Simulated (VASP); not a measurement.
Input of a VASP 6.6.1 run:

Contents of INCAR:

```
SYSTEM = B3As5
ALGO = Normal
EDIFF = 1E-6
ENCUT = 500
GGA = PE
GGA_COMPAT = .FALSE.
ISIF = 2
ISMEAR = 0
LASPH = .TRUE.
LCHARG = .TRUE.
LELF = .TRUE.
LREAL = .FALSE.
LVHAR = .TRUE.
LWAVE = .FALSE.
NBANDS = 27
NELM = 120
PREC = Accurate
SIGMA = 0.2
```

File KPOINTS:

```
k-points
0
G
  4 4 4
  0 0 0
```

File POSCAR:

```
B3As5
1.0
   -2.5871498656      2.6814517704      4.9924034434
    2.5871498656     -2.6814517704      4.9924034434
    2.5871498656      2.6814517704     -4.9924034434
B As
3 5
Direct
    0.0000000000      0.5000000000      0.5000000000
    0.5770448628      0.0770448628      0.5000000000
    0.4229551372      0.9229551372      0.5000000000
    0.0000000000      0.0000000000      0.0000000000
    0.2782187967      0.2782187967      0.0000000000
    0.7217812033      0.7217812033      0.0000000000
    0.7764550047      0.2764550047      0.5000000000
    0.2235449953      0.7235449953      0.5000000000
```

Potentials or basis: VASP PAW PBE potentials, release 64 (B, As).

The run is started by

```console
$ cat potpaw_PBE.64/B/POTCAR potpaw_PBE.64/As/POTCAR > POTCAR
$ mpirun -np 1 vasp_std > vasp.out
```

Predict the pressure.

0.3 GPa.

Estimate the largest force.

0.074 eV/Å.

Predict the band gap on the k mesh.

zero (bands 17 and 18 overlap by 1.01 eV).

Stress tensor (GPa, compression positive):
```
0.28 0.00 0.00
0.00 0.13 0.00
0.00 0.00 0.42
```

Timing: the PBE single point behind this (8 atoms in its input) took 2.4 min of wall time on one MPI rank of Intel Xeon 8259CL. The host was shared with other jobs, which can slow a run.
